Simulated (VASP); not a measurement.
A run of VASP 6.6.1 is set up as follows.

Contents of INCAR:

```
SYSTEM = CoO
PREC = Accurate
ENCUT = 700
EDIFF = 1E-6
ISMEAR = -1
SIGMA = 0.05
LREAL = .FALSE.
LASPH = .TRUE.
NELM = 200
ALGO = Normal
ISIF = 2
LWAVE = .FALSE.
LCHARG = .TRUE.
ISPIN = 2
MAGMOM = 0.5 0
LORBIT = 11
NUPDOWN = 0.5
LMAXMIX = 4
GGA = PS
LELF = .TRUE.
LVHAR = .TRUE.
NBANDS = 22
GGA_COMPAT = .FALSE.
```

The input KPOINTS:

```
Automatic mesh
0
G
  10 10 10
  0 0 0
```

The input POSCAR:

```
CoO
1.0
   -1.5080000000      1.5080000000      2.1072475377
    1.5080000000     -1.5080000000      2.1072475377
    1.5080000000      1.5080000000     -2.1072475377
Co O
1 1
Direct
    0.0000000000      0.0000000000      0.0000000000
    0.5000000000      0.5000000000      0.0000000000
```

Potentials or basis: VASP PAW PBE potentials, release 64 (Co_sv, O).

Command:

```bash
$ cat potpaw_PBE.64/Co_sv/POTCAR potpaw_PBE.64/O/POTCAR > POTCAR
$ mpirun -np 1 vasp_std > vasp.out
```

(1) What does it give for the pressure?

Answers

(1) -27.2 GPa.

Caveat: the cell stands under tension; the PAW data sets were made with another functional, which shifts forces and pressure a little; the total moment is fixed, so each spin has its own Fermi level and the state may be an excited one; a cell with one magnetic atom can't hold antiferromagnetic order, which such compounds often take.

Time and hardware: the PBEsol single point behind this (2 atoms in its input) needed 92 s of wall time on one MPI rank of Intel Xeon Platinum 8488C (Sapphire Rapids). The host was shared with other jobs, which can slow a run.
